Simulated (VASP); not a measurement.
A run of VASP 6.6.1 is set up as follows.

INCAR

```
SYSTEM = Si2As2O
  PREC = Accurate
  ENCUT = 600
  EDIFF = 1E-7
  ISMEAR = 0
  SIGMA = 0.1
  LREAL = .False.
  LASPH = .True.
  NELM = 60
  ALGO = Fast
  ISIF = 3
  LWAVE = .False.
  LCHARG = .False.
  GGA = PE
  IBRION = 2
  NSW = 100
  EDIFFG = -0.01
```

The input KPOINTS:

```
regular mesh
0
Gamma
  10 10 10
  0 0 0
```

File POSCAR:

```
Si2As2O
1.0
   -2.5764993631      2.5764993631      3.2417301289
    2.5764993631     -2.5764993631      3.2417301289
    2.5764993631      2.5764993631     -3.2417301289
Si As O
2 2 1
Direct
    0.2500000000      0.7500000000      0.5000000000
    0.7500000000      0.2500000000      0.5000000000
    0.2932722885      0.2932722885      0.0000000000
    0.7067277115      0.7067277115      0.0000000000
    0.0000000000      0.0000000000      0.0000000000
```

Potentials or basis: VASP PAW PBE potentials, release 64 (Si, As, O).

Command:

```console
$ cat potpaw_PBE.64/Si/POTCAR potpaw_PBE.64/As/POTCAR potpaw_PBE.64/O/POTCAR > POTCAR
$ mpirun -np 1 vasp_std > vasp.out
```

**Question.** Predict the space group after relaxing (to 0.1 Å).

**Answer.** I4/mmm (No. 139).

**Question.** Estimate the relaxed cell.

**Answer.** a = 4.883 Å, b = 4.883 Å, c = 4.883 Å, α = 116.48°, β = 116.48°, γ = 96.21°.

The path:
```tsv
step	energy change (eV)	largest force (eV/Å)	pressure (GPa)	volume (Å³)
1	0.0000	0.1157	0.46	86.08
2	-0.0016	0.0263	-0.27	86.69
3	-0.0016	0.0354	-0.20	86.63
4	-0.0022	0.0300	-0.13	86.48
5	-0.0025	0.0236	-0.05	86.31
6	-0.0026	0.0214	-0.03	86.26
7	-0.0026	0.0062	0.00	86.18
```

Run time: the PBE cell relaxation behind this (5 atoms in its input) took 17 min (wall time) on one MPI rank of virtual AMD Turin. The host was shared with other jobs.
